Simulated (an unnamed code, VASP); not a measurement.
# Ge32H18S in VASP and in the unnamed code

```
Ge H S
1.0
     8.00162    8.00162    0.00000
    -8.00162    8.00162    0.00000
     0.00000    0.00000   20.91290
Ge H S
32 18 1
Direct
  0.68674 0.31130 0.34238
  0.81241 0.68448 0.34226
  0.04687 0.95539 0.36968
  0.31669 0.18927 0.34197
  0.96527 0.53055 0.38313
  0.20211 0.79804 0.34774
  0.46501 0.03143 0.38206
  0.53587 0.46632 0.38327
  0.87781 0.38493 0.30262
  0.88211 0.87599 0.30227
  0.12608 0.11865 0.30096
  0.38833 0.38119 0.30378
  0.11295 0.61695 0.30398
  0.38095 0.88591 0.30107
  0.61372 0.11919 0.30407
  0.62103 0.61328 0.30296
  0.99954 0.25101 0.23469
  0.00218 0.74715 0.22972
  0.25250 0.99840 0.22851
  0.50054 0.24893 0.22911
  0.25000 0.49930 0.23568
  0.50126 0.74961 0.23498
  0.74884 0.00019 0.23501
  0.75041 0.49977 0.22849
  0.87500 0.12500 0.16446
  0.87500 0.62500 0.16446
  0.12500 0.87500 0.16446
  0.37500 0.12500 0.16446
  0.12500 0.37500 0.16446
  0.37500 0.62500 0.16446
  0.62500 0.87500 0.16446
  0.62500 0.37500 0.16446
  0.95102 0.04898 0.11954
  0.79898 0.20102 0.11954
  0.95102 0.54898 0.11954
  0.79898 0.70102 0.11954
  0.20102 0.79898 0.11954
  0.04898 0.95102 0.11954
  0.45102 0.04898 0.11954
  0.29898 0.20102 0.11954
  0.20102 0.29898 0.11954
  0.04898 0.45102 0.11954
  0.45102 0.54898 0.11954
  0.29898 0.70102 0.11954
  0.70102 0.79898 0.11954
  0.54898 0.95102 0.11954
  0.70102 0.29898 0.11954
  0.54898 0.45102 0.11954
  0.11488 0.90424 0.44740
  0.30784 0.89227 0.45915
  0.22413 0.80563 0.46291
```

Alike in both runs: task single point; functional LDA; k mesh 1 × 1 × 1; occupations gaussian, width 0.03 eV; no spin polarisation.

|  | VASP | unnamed code |
| --- | --- | --- |
| version | VASP 6.6.1 | unnamed code |
| potentials or method | VASP PAW LDA potentials, release 64 (Ge_d, H, S) | scalar-relativistic, plane waves, PAW |
| plane-wave cutoff (eV) | 410 | 420 |
| valence electrons in the cell | 472 | 472 |

```csv
,VASP,unnamed code,unnamed code less VASP
rms of the force components (eV/Å),0.169,0.171,+0.0013
```

LDA's correlation is that of Perdew and Zunger in VASP and of Perdew and Wang (1992) in the unnamed code.

The k mesh is coarse, so the values compare programs but aren't converged.

How long it took:

- unnamed code: 3 s of wall time on 1 NVIDIA H100 GPU, with 4 threads of an AMD EPYC 7R13 (Zen 3).

Each time is that of a single run on a shared host, so it is rough. A run may also have computed things that aren't shown. The unnamed code was a development build. These times show the scale of the cost.
